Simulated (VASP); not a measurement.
Write the native input for VASP 6.6.1 that does the following.

- Task: single point
- Functional: LDA
- Potentials or basis: VASP PAW LDA potentials, release 64 (Si, C)
- Cutoff: 600 eV
- k mesh: 16 × 16 × 16
- Occupations: gaussian, width 0.02 eV
- Spin: no spin polarisation
- Dipole correction: no
- Further INCAR settings: ALGO = Normal; EDIFF = 1e-06; NBANDS = 11

The structure of SiC lies in POSCAR:

```
SiC
1.0
    0.0000000000      1.8551921725      1.8551921725
    1.8551921725      0.0000000000      1.8551921725
    1.8551921725      1.8551921725      0.0000000000
Si C
1 1
Direct
    0.0000000000      0.0000000000      0.0000000000
    0.2500000000      0.2500000000      0.2500000000
```

The input as run:

INCAR

```
PREC = Accurate
ENCUT = 600
EDIFF = 1E-6
ISMEAR = 0
SIGMA = 0.02
LREAL = F
LASPH = T
NELM = 120
ALGO = Normal
ISIF = 2
LWAVE = F
LCHARG = T
LELF = T
LVHAR = T
NBANDS = 11
GGA_COMPAT = F
```

KPOINTS

```
Automatic mesh
0
Gamma
  16 16 16
```

Potentials or basis: VASP PAW LDA potentials, release 64 (Si, C).

Run with:

```sh
$ cat potpaw_LDA.64/Si/POTCAR potpaw_LDA.64/C/POTCAR > POTCAR
$ mpirun -np 1 vasp_std > vasp.out
```

Results of the run:

```json
{
 "Pressure": "250.5 GPa",
 "Band gap on the k mesh": "0.75 eV (least direct gap 4.80 eV)"
}
```

Caveat: the cell stands under pressure; semilocal functionals underestimate gaps, and a narrow one can read as zero.

Wall time 17 s on 1 thread of Intel Xeon 8481C (shared host), peak memory 0.14 GiB.
